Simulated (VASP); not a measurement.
## Al36N36F (a cell with a defect): single point with r2SCAN

System: Al36N36F (a cell with a defect).

```
Al N F
1.0
     9.38927    0.00000    0.00000
    -4.69464    8.13135    0.00000
     0.00000    0.00000   10.03481
Al N F
36 36 1
Direct
  0.22262 0.11150 0.24970
  0.11177 0.22221 0.49899
  0.22230 0.11167 0.75148
  0.11128 0.22279 0.00010
  0.21956 0.44326 0.24913
  0.11168 0.55662 0.49889
  0.22091 0.44390 0.74830
  0.11104 0.55542 0.99992
  0.22262 0.77814 0.24964
  0.11604 0.89171 0.50180
  0.22232 0.77771 0.75137
  0.11088 0.88911 0.00066
  0.55593 0.11161 0.24967
  0.44254 0.21818 0.50158
  0.55625 0.11163 0.75140
  0.44500 0.22324 0.00075
  0.55758 0.44886 0.24851
  0.44395 0.55570 0.50113
  0.55520 0.44371 0.74843
  0.44238 0.55478 0.99505
  0.55732 0.77581 0.24863
  0.44268 0.89159 0.50168
  0.55523 0.77847 0.74833
  0.44502 0.88899 0.00062
  0.89068 0.11418 0.24929
  0.77746 0.22205 0.49896
  0.88983 0.11242 0.74831
  0.77842 0.22260 0.00004
  0.89032 0.44319 0.24904
  0.77850 0.55559 0.50131
  0.88968 0.44389 0.74833
  0.77882 0.55486 0.99513
  0.88563 0.77595 0.24879
  0.77847 0.88969 0.50121
  0.89041 0.77847 0.74831
  0.77867 0.89052 0.99482
  0.22267 0.11157 0.44034
  0.11152 0.22237 0.19035
  0.22226 0.11186 0.94145
  0.11180 0.22188 0.68925
  0.22208 0.44486 0.44023
  0.11149 0.55563 0.19034
  0.21969 0.44360 0.93753
  0.11180 0.55638 0.68937
  0.22276 0.77877 0.44043
  0.11093 0.88858 0.19102
  0.22228 0.77802 0.94154
  0.11375 0.89004 0.69229
  0.55542 0.11167 0.44042
  0.44557 0.22364 0.19099
  0.55593 0.11190 0.94156
  0.44398 0.22057 0.69204
  0.55167 0.43724 0.44813
  0.43195 0.54949 0.18196
  0.55535 0.44463 0.93855
  0.44407 0.55531 0.69154
  0.55184 0.78244 0.44803
  0.44570 0.88884 0.19104
  0.55527 0.77848 0.93846
  0.44413 0.89005 0.69226
  0.88910 0.11162 0.44022
  0.77847 0.22228 0.19034
  0.89010 0.11371 0.93795
  0.77763 0.22185 0.68943
  0.88904 0.44474 0.44017
  0.78461 0.54971 0.18218
  0.89005 0.44375 0.93781
  0.77856 0.55520 0.69173
  0.89748 0.78239 0.44833
  0.78527 0.90163 0.18196
  0.88959 0.77846 0.93849
  0.77863 0.88945 0.69167
  0.66704 0.66729 0.31118
```

```yaml
Program: VASP 6.6.1
Task: single point
Functional: r2SCAN
Potentials_or_basis: VASP PAW PBE potentials, release 64 (Al, N, F)
Cutoff: 520 eV
k_mesh: 1 × 1 × 1, shifted
Occupations: fermi-dirac, width 0.01 eV
Spin: collinear spin
Fixed_moment: 1 μB
```

| Quantity | Value |
| --- | --- |
| Pressure | -2.8 GPa |
| Largest force | 0.221 eV/Å |
| Net moment | 1.00 μB per cell |
| Site moments | Al -0.00, +0.00 (each value once); N +0.00, +0.01, +0.02, +0.07, +0.06, +0.03, +0.08 (each value once); F +0.07 μB |
| Valence electrons inside the program's atomic spheres | Al 0.80, 0.81, 0.82, 0.83, 0.75 (each value once); N 3.89, 3.88, 3.86, 3.87 (each value once); F 6.28 |

Forces in eV/Å, atoms in the order of the input:
```
Al   0.032 -0.022  0.000
Al  -0.026  0.017 -0.006
Al   0.046 -0.020 -0.002
Al  -0.043  0.006 -0.011
Al   0.026  0.005 -0.019
Al  -0.025  0.021  0.016
Al   0.033  0.005 -0.004
Al  -0.024  0.033  0.010
Al   0.045 -0.020  0.011
Al  -0.011 -0.013  0.006
Al   0.053 -0.019  0.030
Al  -0.003 -0.011  0.010
Al   0.039 -0.021  0.009
Al  -0.025  0.045  0.008
Al   0.026 -0.014  0.016
Al  -0.019  0.018 -0.011
Al   0.024  0.175  0.058
Al  -0.038  0.005  0.042
Al   0.033 -0.010  0.016
Al  -0.019  0.025  0.010
Al   0.191 -0.068  0.063
Al  -0.020  0.012  0.018
Al   0.029 -0.005  0.024
Al  -0.036  0.020  0.010
Al   0.030 -0.021 -0.026
Al  -0.039  0.032  0.013
Al   0.011 -0.013  0.024
Al  -0.035  0.030 -0.010
Al   0.052  0.012 -0.005
Al  -0.003  0.009  0.029
Al   0.038 -0.001  0.023
Al  -0.015  0.028  0.003
Al  -0.112 -0.075  0.074
Al  -0.022  0.034  0.038
Al   0.027 -0.013  0.032
Al  -0.010  0.038  0.010
N    0.047 -0.028  0.011
N   -0.051  0.031 -0.003
N    0.036 -0.020  0.002
N   -0.043  0.027  0.010
N    0.044 -0.027 -0.021
N   -0.055 -0.010 -0.013
N    0.054 -0.017  0.019
N   -0.038  0.005 -0.018
N    0.024 -0.008  0.004
N   -0.059  0.044 -0.022
N    0.022 -0.024 -0.019
N   -0.070  0.035 -0.022
N    0.033 -0.044 -0.001
N   -0.046  0.003 -0.004
N    0.046 -0.029 -0.021
N   -0.038  0.024  0.001
N    0.047  0.001  0.001
N   -0.001  0.001  0.017
N    0.036 -0.037 -0.009
N   -0.040  0.016 -0.015
N    0.059 -0.045  0.004
N   -0.054  0.003 -0.023
N    0.047 -0.038 -0.003
N   -0.052  0.016 -0.030
N    0.043 -0.023 -0.012
N   -0.044  0.034 -0.006
N    0.040 -0.037 -0.017
N   -0.036  0.024 -0.014
N    0.028 -0.021 -0.015
N   -0.042 -0.010 -0.007
N    0.027 -0.037 -0.002
N   -0.056  0.023 -0.034
N   -0.021 -0.048 -0.023
N   -0.088  0.000  0.030
N    0.033 -0.035 -0.015
N   -0.051  0.026 -0.024
F    0.007  0.002 -0.221
```

Stress tensor (GPa, compression positive):
```
-2.94 -0.18  0.03
-0.18 -3.20  0.06
 0.03  0.06 -2.17
```

It took 60 min on 4 MPI ranks on Intel(R) Xeon(R) Platinum 8259CL CPU @ 2.50GHz (Skylake/Cascade Lake), with other jobs on the host, peak memory 0.61 GiB a rank.

Caveat: the k points lie up to 0.39 Å⁻¹ apart; the PAW data sets were made with another functional, which shifts forces and pressure a little; the total moment is fixed, so each spin has its own Fermi level and the state may be an excited one.
